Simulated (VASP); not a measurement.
## InP (hm.eA): single point with PBE

Crystal: InP (hm.eA).

```xyz
4
Lattice="4.1341 0.0000 0.0000 0.0000 5.8465 0.0000 0.0000 0.0000 4.2710" Properties=species:S:1:pos:R:3 pbc="T T T"
In    0.0000   -0.0165    0.0000
In    2.0670    2.9067    2.1355
P     2.0670    1.4781    0.0000
P     4.1341    4.4014    2.1355
```

```json
{
  "Program": "VASP 6.6.1",
  "Task": "single point",
  "Functional": "PBE",
  "Potentials or basis": "VASP PAW PBE potentials, release 64 (In_d, P)",
  "Cutoff": "500 eV",
  "k mesh": "8 × 6 × 8",
  "Occupations": "gaussian, width 0.02 eV",
  "Spin": "no spin polarisation"
}
```

* Pressure: 1.5 GPa
* Band gap on the k mesh: 0.48 eV

Stress tensor (GPa, compression positive):
```
 2.64  0.00  0.00
 0.00  1.88  0.00
 0.00  0.00 -0.08
```

Levels at points of the mesh, in eV from the valence-band top:
```tsv
k point	band 15	band 16	band 17	band 18	band 19	band 20	band 21	band 22
(0.00, 0.00, 0.00)	-2.20	-0.20	-0.04	0.00	0.48	1.55	2.22	3.87
(0.50, 0.00, 0.00)	-2.73	-2.73	-1.23	-1.23	2.61	2.61	4.91	4.91
(0.00, 0.50, 0.00)	-1.62	-1.62	-1.33	-1.33	2.30	2.30	3.05	3.05
(0.50, 0.50, 0.00)	-1.17	-1.17	-0.97	-0.97	1.21	1.21	4.58	4.58
(0.00, 0.00, 0.50)	-2.78	-2.78	-1.00	-1.00	3.01	3.01	4.96	4.96
(0.50, 0.00, 0.50)	-2.29	-2.29	-2.28	-2.28	1.75	1.75	2.24	2.24
(0.00, 0.50, 0.50)	-0.95	-0.95	-0.94	-0.94	1.50	1.50	4.78	4.78
(0.50, 0.50, 0.50)	-2.92	-2.92	-2.88	-2.88	4.27	4.27	4.27	4.27
```

It took 7 min on 1 thread of AMD EPYC 7R13, with other jobs on the host, peak memory 0.31 GiB.

Caveat: spin-orbit coupling is left out, which moves the levels of the heavy elements. A hybrid or GW would open this gap; PBE tends to underestimate it.
